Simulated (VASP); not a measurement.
Runs of VASP 6.6.1 on Mg3CdS4. The structure is that of space group P4/mmm (No. 123), or close to it. The cells are those of the table. 

```tsv
task	cell	k mesh	cutoff (eV)	smearing	gap on the mesh (eV)	pressure (GPa)	largest force (eV/Å)
single point	a = 3.762, b = 3.762, c = 10.597 Å, 8 atoms	4 × 4 × 2	520	gaussian 0.1 eV	(a)	-0.1	0.02
single point	a = 3.752, b = 3.752, c = 10.632 Å, 8 atoms	4 × 4 × 2	520	gaussian 0.1 eV	(b)	0.1	0.02
single point	a = 3.762, b = 3.762, c = 10.596 Å, 8 atoms	4 × 4 × 2	520	gaussian 0.1 eV	1.05	-0.1	0.04
relaxation of cell and atoms	relaxed from a = 3.913, b = 3.913, c = 11.067 Å, 8 atoms	4 × 4 × 2	600	gaussian 0.1 eV	1.05	0.2	0.02
single point	a = 3.913, b = 3.913, c = 11.067 Å, 8 atoms	4 × 4 × 2	520	gaussian 0.1 eV	1.04	-7.0	0.34
single point	a = 3.752, b = 3.752, c = 10.632 Å, 8 atoms	8 × 8 × 4	520	gaussian 0.02 eV	1.04	-0.1	0.03
```

Alike in all rows: level PBE; potentials or basis VASP PAW PBE potentials, release 64 (Mg, Cd, S); no spin polarisation.

Task: Estimate the missing entries.

Result: (a) 1.06; (b) 1.02.

A k mesh can miss the band edges, and the runs leave out spin-orbit coupling on Cd.

Wall-clock times with 8 atoms in the input: PBE single point (5 runs), 78 s to 2.5 min each; PBE cell relaxation, 3.7 min. They ran on one MPI rank of various AMD EPYC and Intel Xeon processors. Launch command: `mpirun -np 1 vasp_std > vasp.out`. This isn't a like-for-like benchmark. The hosts were shared with other jobs.
